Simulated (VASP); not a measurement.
Wanted: the native input for a VASP 6.6.1 run.

* Task: electric field gradients
* Functional: PBEsol
* Potentials or basis: VASP PAW PBE potentials, release 64 (O)
* Cutoff: 520 eV
* k mesh: 16 × 16 × 16
* Occupations: fermi-dirac, width 0.03 eV
* Spin: no spin polarisation
* Dipole correction: no
* Further INCAR settings: ALGO = Normal; EDIFF = 1e-08; NBANDS = 9

The structure of O lies in POSCAR:

```
O
1.0
    0.0000000000      1.5863868670      1.5863868670
    1.5863868670      0.0000000000      1.5863868670
    1.5863868670      1.5863868670      0.0000000000
O
1
Direct
    0.0000000000      0.0000000000      0.0000000000
```

The input as run:

INCAR

```
SYSTEM = O
PREC = Accurate
ENCUT = 520
EDIFF = 1E-8
ISMEAR = -1
SIGMA = 0.03
LREAL = .FALSE.
LASPH = .TRUE.
NELM = 120
ALGO = Normal
ISIF = 2
LWAVE = .FALSE.
LCHARG = .FALSE.
GGA = PS
LEFG = .TRUE.
NBANDS = 9
GGA_COMPAT = .FALSE.
```

KPOINTS

```
Automatic mesh
0
G
  16 16 16
  0 0 0
```

Potentials or basis: VASP PAW PBE potentials, release 64 (O).

Run with:

```sh
$ cat potpaw_PBE.64/O/POTCAR > POTCAR
$ mpirun -np 1 vasp_std > vasp.out
```

It gave:

```json
{"Pressure": "-10.1 GPa", "Band gap on the k mesh": "zero (bands 3 and 4 overlap by 3.41 eV)", "Largest electric field gradient by atom": "under 0.05 V/Å² on every atom"}
```

Caveat: the cell stands under tension; the PAW data sets were made with another functional, which shifts forces and pressure a little.

It took 4.2 s on 1 thread of Intel(R) Xeon(R) 6975P-C (Granite Rapids), with other jobs on the host, peak memory 0.11 GiB.
